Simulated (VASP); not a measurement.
# NaH16ClO8 in VASP: a series of runs

The runs below take NaH16ClO8 through single point, with PBE+D3(BJ).

All numbers are computed with VASP 6.6.1; they aren't measurements. Logs are shortened: lines on timing, memory, paths and dates and some standing lists are left out, and cuts for length are marked.

**1. The cell of the first run**

The cell holds a disordered packing, 26 atoms: a = 6.573 Å, b = 6.573 Å, c = 6.573 Å, α = 90.00°, β = 90.00°, γ = 90.00°.

**2. Single point, PBE+D3(BJ)**

INCAR reads:

```
SYSTEM = NaH16ClO8
PREC     = Accurate       ! precision mode
ENCUT    = 520            ! plane-wave cutoff, eV
EDIFF    = 1E-6           ! SCF threshold, eV
ISMEAR   = -1             ! smearing method
SIGMA    = 0.05           ! smearing width, eV
LREAL    = .FALSE.        ! projectors in reciprocal space
LASPH    = .TRUE.         ! aspherical terms in the spheres
NELM     = 120            ! most SCF steps
ALGO     = Normal         ! electronic algorithm
ISIF     = 2              ! what is computed and relaxed
LWAVE    = .FALSE.        ! write WAVECAR
LCHARG   = .FALSE.        ! write CHGCAR
GGA      = PE             ! functional
IVDW     = 12             ! dispersion correction
NBANDS   = 58             ! bands
GGA_COMPAT= .FALSE.
```

KPOINTS reads:

```
Automatic mesh
0
G
  1 1 1
  0 0 0
```

POSCAR reads:

```
NaH16ClO8
1.0
    6.5731380000      0.0000000000      0.0000000000
    0.0000000000      6.5731380000      0.0000000000
    0.0000000000      0.0000000000      6.5731380000
O H Na Cl
8 16 1 1
Direct
   -0.0012475016      0.7324051313      0.3825874339
    0.9829551730      0.4666264423      0.8995094885
    0.2024603774      0.0159284652      0.1421695391
    0.4708101367      0.7603978496      0.7227446008
    0.6052664648      0.3899811627      0.9646229852
    0.0450469776      0.0203251476      0.7149248958
    0.7064510132      0.0515583272      0.4641466526
    0.5085242391      0.6967904827      0.2081806285
    0.0762345169      0.8416223728      0.3007543733
    0.0031796077      0.6094349457      0.2984267180
    0.8354000783      0.4222488559      0.9367976148
    1.0285194073      0.3315311500      0.8841743472
    0.1809790088      0.1502630859      0.2064615105
    0.1255716828      0.0279775048      0.0093410484
    0.5469381595      0.8191064907      0.6212405703
    0.5612692142      0.6436347449      0.7597436719
    0.5634903755      0.2701905848      1.0212169591
    0.5724815149      0.5134838185      1.0567403271
    0.1512215322      0.0923759702      0.6506024976
   -0.0800074485      0.0427649625      0.6289842082
    0.7255895130     -0.0641854773      0.3763194991
    0.5897944026      0.1322503803      0.4304032564
    0.4093174371      0.7986292088      0.1588130357
    0.4518998384      0.6225641391      0.3133206697
    0.1382901135      0.6834483013      0.6839959849
    0.3181889685      0.3348781054      0.4323505759
```

Potentials or basis: VASP PAW PBE potentials, release 64 (O, H, Na_pv, Cl).

The run is started by

```sh
$ cat potpaw_PBE.64/O/POTCAR potpaw_PBE.64/H/POTCAR potpaw_PBE.64/Na_pv/POTCAR potpaw_PBE.64/Cl/POTCAR > POTCAR
$ mpirun -np 1 vasp_gam > vasp.out
```

OUTCAR:

```text
SYSTEM = NaH16ClO8
   PREC = Accurate
   ENCUT = 520
   EDIFF = 1E-6
   ISMEAR = -1
   LREAL = .FALSE.
   LASPH = .TRUE.
   NELM = 120
   ISIF = 2
   GGA = PE
   IVDW = 12
 IVDW          = 12

 ion  position               nearest neighbor table
   1  0.999  0.732  0.383-  10 0.98   9 1.03  25 2.21
   2  0.983  0.467  0.900-  12 0.94  11 1.04  25 2.25
   3  0.202  0.016  0.142-  13 0.99  14 1.01
   4  0.471  0.760  0.723-  15 0.92  16 1.00  25 2.26
   5  0.605  0.390  0.965-  17 0.91  18 1.04
   6  0.045  0.020  0.715-  19 0.94  20 1.01  25 2.31
   7  0.706  0.052  0.464-  22 0.96  21 0.96
   8  0.509  0.697  0.208-  24 0.92  23 0.99
   9  0.076  0.842  0.301-   1 1.03
  10  0.003  0.609  0.298-   1 0.98
  11  0.835  0.422  0.937-   2 1.04
  12  0.029  0.332  0.884-   2 0.94
  13  0.181  0.150  0.206-   3 0.99
  14  0.126  0.028  0.009-   3 1.01
[... 8 lines left out ...]
  23  0.409  0.799  0.159-   8 0.99
  24  0.452  0.623  0.313-   8 0.92
  25  0.138  0.683  0.684-   1 2.21   2 2.25   4 2.26   6 2.31
  26  0.318  0.335  0.432-

  LATTYP: Found a simple cubic cell.
 ALAT       =     6.5731380000

  Lattice vectors:

 A1 = (   6.5731380000,   0.0000000000,   0.0000000000)
 A2 = (   0.0000000000,   6.5731380000,   0.0000000000)
 A3 = (   0.0000000000,   0.0000000000,   6.5731380000)

Analysis of symmetry for initial positions (statically):
=====================================================================
 Subroutine PRICEL returns:
 Original cell was already a primitive cell.

 Routine SETGRP: Setting up the symmetry group for a
 simple cubic supercell.

 Subroutine GETGRP returns: Found  1 space group operations
 (whereof  1 operations were pure point group operations)
 out of a pool of 48 trial point group operations.

The static configuration has the point symmetry C_1 .

Analysis of symmetry for dynamics (positions and initial velocities):
=====================================================================
 Subroutine PRICEL returns:
 Original cell was already a primitive cell.

 Routine SETGRP: Setting up the symmetry group for a
 simple cubic supercell.

 Subroutine GETGRP returns: Found  1 space group operations
 (whereof  1 operations were pure point group operations)
 out of a pool of 48 trial point group operations.

The dynamic configuration has the point symmetry C_1 .

 Subroutine INISYM returns: Found  1 space group operations
 (whereof  1 operations are pure point group operations),
 and found     1 'primitive' translations

----------------------------------------------------------------------------------------

                                     Primitive cell

  volume of cell :     283.9999

  direct lattice vectors                    reciprocal lattice vectors
     6.573138000  0.000000000  0.000000000     0.152134338  0.000000000  0.000000000
     0.000000000  6.573138000  0.000000000     0.000000000  0.152134338  0.000000000
     0.000000000  0.000000000  6.573138000     0.000000000  0.000000000  0.152134338

  length of vectors
     6.573138000  6.573138000  6.573138000     0.152134338  0.152134338  0.152134338

  position of ions in fractional coordinates (direct lattice)
     0.998752498  0.732405131  0.382587434
     0.982955173  0.466626442  0.899509489
     0.202460377  0.015928465  0.142169539
     0.470810137  0.760397850  0.722744601
     0.605266465  0.389981163  0.964622985
     0.045046978  0.020325148  0.714924896
[... 18 lines left out ...]
     0.138290113  0.683448301  0.683995985
     0.318188969  0.334878105  0.432350576

  ion indices of the primitive-cell ions
   primitive index   ion index
                 1           1
                 2           2
                 3           3
                 4           4
                 5           5
                 6           6
[... 18 lines left out ...]
                25          25
                26          26

----------------------------------------------------------------------------------------

 KPOINTS: Automatic mesh

Automatic generation of k-mesh.
 Grid dimensions read from file:
 generate k-points for:    1    1    1

 Generating k-lattice:

  Cartesian coordinates                     Fractional coordinates (reciprocal lattice)
     0.152134338  0.000000000  0.000000000     1.000000000  0.000000000  0.000000000
     0.000000000  0.152134338  0.000000000     0.000000000  1.000000000  0.000000000
     0.000000000  0.000000000  0.152134338     0.000000000  0.000000000  1.000000000

  Length of vectors
     0.152134338  0.152134338  0.152134338

  Shift w.r.t. Gamma in fractional coordinates (k-lattice)
     0.000000000  0.000000000  0.000000000

 Subroutine IBZKPT returns following result:
 ===========================================

 Found      1 irreducible k-points:

 Following reciprocal coordinates:
            Coordinates               Weight
  0.000000  0.000000  0.000000      1.000000
   k-points           NKPTS =      1   k-points in BZ     NKDIM =      1   number of bands    NBANDS=     58
   number of dos      NEDOS =    301   number of ions     NIONS =     26
   total plane-waves  NPLWV = 125000
   dimension x,y,z NGX =    50 NGY =   50 NGZ =   50
   dimension x,y,z NGXF=   100 NGYF=  100 NGZF=  100
   ions per type =               8  16   1   1
   NGX,Y,Z   is equivalent  to a cutoff of  12.65, 12.65, 12.65 a.u.
   NGXF,Y,Z  is equivalent  to a cutoff of  25.29, 25.29, 25.29 a.u.
 SYSTEM =  NaH16ClO8
   PREC   = accura    normal or accurate (medium, high low for compatibility)
   ISTART =      0    job   : 0-new  1-cont  2-samecut
   ICHARG =      2    charge: 1-file 2-atom 10-const
   ISPIN  =      1    spin polarized calculation?
   LNONCOLLINEAR =      F non collinear calculations
   LSORBIT =      F    spin-orbit coupling
   LASPH  =      T    aspherical Exc in radial PAW
   ENCUT  =  520.0 eV  38.22 Ry    6.18 a.u.  12.22 12.22 12.22*2*pi/ulx,y,z
   NELM   =    120;   NELMIN=  2; NELMDL= -5     # of ELM steps
   EDIFF  = 0.1E-05   stopping-criterion for ELM
   LREAL  =      F    real-space projection
   EDIFFG = 0.1E-04   stopping-criterion for IOM
   NSW    =      0    number of steps for IOM
   IBRION =     -1    ionic relax: 0-MD 1-quasi-New 2-CG
   NFREE  =      0    steps in history (QN), initial steepest desc. (CG)
   ISIF   =      2    stress and relaxation
   ISYM   =      2    0-nonsym 1-usesym 2-fastsym
   POTIM  = 0.5000    time-step for ionic-motion
   TEBEG  =    0.0;   TEEND  =   0.0 temperature during run
   PSTRESS=    0.0 pullay stress
   NELECT =      78.0000    total number of electrons
   NUPDOWN=      -1.0000    fix difference up-down
   EMIN   =  10.00;   EMAX   =-10.00  energy-range for DOS
   EFERMI =   0.00;   METHOD = LEGACY
   ISMEAR =    -1;   SIGMA  =   0.05  broadening in eV -4-tet -1-fermi 0-gaus
   EFERMI_NEDOS =   21; number of points for ismear=-14 and -15
   IALGO  =     38    algorithm
   IMIX   =      4    mixing-type and parameters
     AMIX     =   0.40;   BMIX     =  1.00
     AMIX_MAG =   1.60;   BMIX_MAG =  1.00
  volume/ion in A,a.u.               =      10.92        73.71
  Fermi-wavevector in a.u.,A,eV,Ry     =   1.064144  2.010940 15.407262  1.132402
  Thomas-Fermi vector in A             =   2.199652
   LORBIT       =      0    0 simple, 1 ext, 2 COOP (PROOUT), +10 PAW based schemes
   GGA     = PE    functional components
   LHFCALC =     F    Hartree Fock is set to
   AEXX    =    0.0000 exact exchange contribution
   IVDW    =    12    specifies the selected vdW correction
   LEPSILON=     F    determine dielectric tensor
   LRPA    =     F    only Hartree local field effects (RPA)
 non-spin polarized calculation
  energy-cutoff  :      520.00
  volume of cell :      284.00
 maximum number of plane-waves:      3845
 NGX is ok and might be reduce to    50

 number of electron      77.9999999 magnetization

 Free energy of the ion-electron system (eV)
  ---------------------------------------------------
  ext. energy  EPLUGINS =         0.00000000
  ---------------------------------------------------
  free energy    TOTEN  =      -122.94075416 eV

  energy without entropy =     -122.94075416  energy(sigma->0) =     -122.94075416

 E-fermi :  -1.5574     XC(G=0):  -6.9954

 val. band max:       -2.8343522805   @ k =   0.0000   0.0000   0.0000
 cond. band min:       1.5230648024   @ k =   0.0000   0.0000   0.0000
 fundamental gap:      4.3574170829
 Fermi energy:        -1.5573713127

 k-point     1 :       0.0000    0.0000    0.0000
  band No.  band energies     occupation
      1     -23.0952      2.00000
      2     -23.0838      2.00000
      3     -23.0737      2.00000
      4     -22.4044      2.00000
      5     -22.0959      2.00000
      6     -22.0271      2.00000
[... 43 lines left out ...]
     50       7.0516      0.00000
     51       7.1015      0.00000
 [bands above 51 left out]

------------------------ aborting loop because EDIFF is reached ----------------------------------------

 Edisp (eV)   -1.15963

 E8    (eV) :    -0.2909

  FORCE on cell =-STRESS in cart. coord.  units (eV):
  Direction    XX          YY          ZZ          XY          YZ          ZX
  --------------------------------------------------------------------------------------
  -------------------------------------------------------------------------------------
  Total       2.44745     3.09549     4.56490     2.15146    -2.49356    -3.68932
  in kB      13.80719    17.46314    25.75273    12.13739   -14.06733   -20.81321
  external pressure =       19.01 kB  Pullay stress =        0.00 kB

 VOLUME and BASIS-vectors are now :
 -----------------------------------------------------------------------------
  energy-cutoff  :      520.00
  volume of cell :      284.00
      direct lattice vectors                 reciprocal lattice vectors
     6.573138000  0.000000000  0.000000000     0.152134338  0.000000000  0.000000000
     0.000000000  6.573138000  0.000000000     0.000000000  0.152134338  0.000000000
     0.000000000  0.000000000  6.573138000     0.000000000  0.000000000  0.152134338

 POSITION                                       TOTAL-FORCE (eV/Angst)
 -----------------------------------------------------------------------------------
      6.56494      4.81420      2.51480         0.438889      0.760215     -1.088558
      6.46110      3.06720      5.91260        -1.545957      0.659672      0.775882
      1.33080      0.10470      0.93450        -1.059328     -0.054971     -1.503416
      3.09470      4.99820      4.75070        -0.509648     -2.420796      2.579479
      3.97850      2.56340      6.34060         1.163307      3.922242     -1.222181
      0.29610      0.13360      4.69930        -1.837354     -0.689399      1.001824
[... 18 lines left out ...]
      0.90900      4.49240      4.49600         0.046723     -0.380604      0.189788
      2.09150      2.20120      2.84190        -0.107557     -0.069006      0.306368
 -----------------------------------------------------------------------------------
    total drift:                                0.001044     -0.001104      0.002012

  FREE ENERGIE OF THE ION-ELECTRON SYSTEM (eV)
  ---------------------------------------------------
  free  energy   TOTEN  =      -124.1003856590 eV

  energy  without entropy=     -124.1003856590  energy(sigma->0) =     -124.10038566
```

Run time: 66 s. Hardware: 1 thread of Intel Xeon 8481C, shared host; peak memory 0.34 GiB.

Results:

| Property | Result |
| --- | --- |
| Free energy | -124.1004 eV |
| Pressure | 1.9 GPa |
| Largest force | 4.270 eV/Å |
| Dispersion energy per atom | -0.045 eV |

Forces on the atoms (eV/Å):
```
O    0.439  0.760 -1.089
O   -1.546  0.660  0.776
O   -1.059 -0.055 -1.503
O   -0.510 -2.421  2.579
O    1.163  3.922 -1.222
O   -1.837 -0.689  1.002
O    1.361 -0.407  1.096
O    1.476  2.172 -2.736
H   -0.729 -0.969  0.403
H    0.057  0.256  0.009
H    0.489  0.975 -0.330
H    1.296 -1.559 -0.573
H    0.554  0.055  0.485
H    0.600 -0.425  0.751
H    1.682  2.102 -2.473
H   -1.000  0.450 -0.012
H   -1.312 -2.824  1.634
H   -0.223 -1.020 -0.097
H    1.406  1.229 -1.097
H    0.382  0.091  0.339
H   -0.136 -0.399 -0.680
H   -1.086  0.642 -0.342
H    0.177 -0.263  0.267
H   -1.582 -1.832  2.316
Na   0.047 -0.381  0.190
Cl  -0.108 -0.069  0.306
```

Levels at points of the mesh, in eV from the Fermi level:
```csv
k point,band 37,band 38,band 39,band 40,band 41,band 42
"(0.00, 0.00, 0.00)",-1.44,-1.31,-1.28,3.08,6.25,6.31
```

Caveat: the k points lie up to 0.96 Å⁻¹ apart, too coarse for converged energies, forces and pressures.

**3. Single point, PBE+D3(BJ)**

INCAR reads:

```
SYSTEM = NaH16ClO8
ALGO = Normal ; EDIFF = 1E-6
ENCUT = 520 ; GGA = PE
GGA_COMPAT = .False. ; ISIF = 2
ISMEAR = -1 ; IVDW = 12
LASPH = .True. ; LCHARG = .False.
LREAL = .False. ; LWAVE = .False.
NBANDS = 58 ; NELM = 120
PREC = Accurate ; SIGMA = 0.05
```

KPOINTS reads:

```
k-points
0
Gamma
  1 1 1
  0 0 0
```

POSCAR reads:

```
NaH16ClO8
1.0
    6.5731380000      0.0000000000      0.0000000000
    0.0000000000      6.5731380000      0.0000000000
    0.0000000000      0.0000000000      6.5731380000
O H Na Cl
8 16 1 1
Direct
   -0.0113796485      0.6844980282      0.3818419756
    0.9526652263      0.4226139783      0.8656443848
    0.2076481583     -0.0119425456      0.1533818398
    0.4725292547      0.7211928306      0.7598197391
    0.6071225037      0.4091348759      1.0367650885
    0.0624511459      0.0395092876      0.7489269204
    0.6967904827      0.0226984433      0.5528866121
    0.4827526822      0.7071964715      0.2492721133
    0.0009736598      0.8159877368      0.3110386546
   -0.0093410484      0.5740941389      0.2827416677
    0.8139491366      0.4152050360      0.8977751570
    0.9949889992      0.2966923865      0.8193042653
    0.1984288174      0.0938364598      0.2577155690
    0.1597866955      0.0367556561      0.0269277779
    0.5668981847      0.8139795635      0.6869321776
    0.5410049203      0.6217882540      0.8456843596
    0.5136359529      0.3028690406      1.0418463754
    0.5541036869      0.5207406265      1.1391210712
    0.1704208857      0.0864123041      0.6568552189
   -0.0651591371      0.0579479694      0.6717035303
    0.6639294657     -0.0753064974      0.4397595182
    0.6093132382      0.1352474267      0.4995178863
    0.3692148256      0.7956625892      0.1904113378
    0.3947125406      0.6345827518      0.3485093421
    0.1266670500      0.6589546728      0.7123538255
    0.2958708611      0.3058965140      0.4573310343
```

Potentials or basis: VASP PAW PBE potentials, release 64 (O, H, Na_pv, Cl).

The run is started by

```sh
$ cat potpaw_PBE.64/O/POTCAR potpaw_PBE.64/H/POTCAR potpaw_PBE.64/Na_pv/POTCAR potpaw_PBE.64/Cl/POTCAR > POTCAR
$ mpirun -np 1 vasp_gam > vasp.out
```

Run time: 46 s. Hardware: 1 thread of Intel Xeon (Emerald Rapids), shared host; peak memory 0.34 GiB.

The run converged. Its results:

| Item | Value |
| --- | --- |
| Free energy | -124.2495 eV |
| Pressure | 1.8 GPa |
| Largest force | 3.583 eV/Å |
| Dispersion energy per atom | -0.045 eV |

Forces in eV/Å, atoms in the order of the input:
```
O   -0.136  0.337  0.358
O    1.822  3.075  0.255
O    0.243 -1.405  1.020
O   -0.433  0.592 -0.496
O    0.752  2.336  0.545
O   -0.015 -0.567  0.317
O   -0.921 -0.263 -1.722
O   -1.573  0.455  0.599
H    0.171 -0.600 -0.325
H    0.023  0.274 -0.050
H   -2.365 -0.268  0.954
H    0.915 -2.696 -0.789
H    0.307  0.724  0.239
H   -0.735  0.592 -1.618
H   -0.212 -0.403  0.735
H    0.388 -0.182 -0.057
H   -1.528 -1.780  0.090
H    0.391 -0.559 -0.838
H    0.205  0.417 -0.286
H   -0.194 -0.318 -0.184
H    0.630  0.079  0.625
H    0.103  0.113  0.786
H    1.007  0.113 -0.157
H    0.721 -0.257  0.078
Na   0.233  0.226 -0.268
Cl   0.203 -0.034  0.188
```

Stress tensor (GPa, compression positive):
```
 2.13  0.12 -1.27
 0.12  1.84 -0.02
-1.27 -0.02  1.57
```

Levels at points of the mesh, in eV from the Fermi level:
| k point | band 37 | band 38 | band 39 | band 40 | band 41 | band 42 |
| --- | --- | --- | --- | --- | --- | --- |
| (0.00, 0.00, 0.00) | -1.39 | -1.31 | -1.23 | 3.26 | 6.37 | 6.48 |

Caveat: the k points lie up to 0.96 Å⁻¹ apart, too coarse for converged energies, forces and pressures; the atoms stand as in a frame of molecular dynamics.

(Continued in part 2 of 2.)
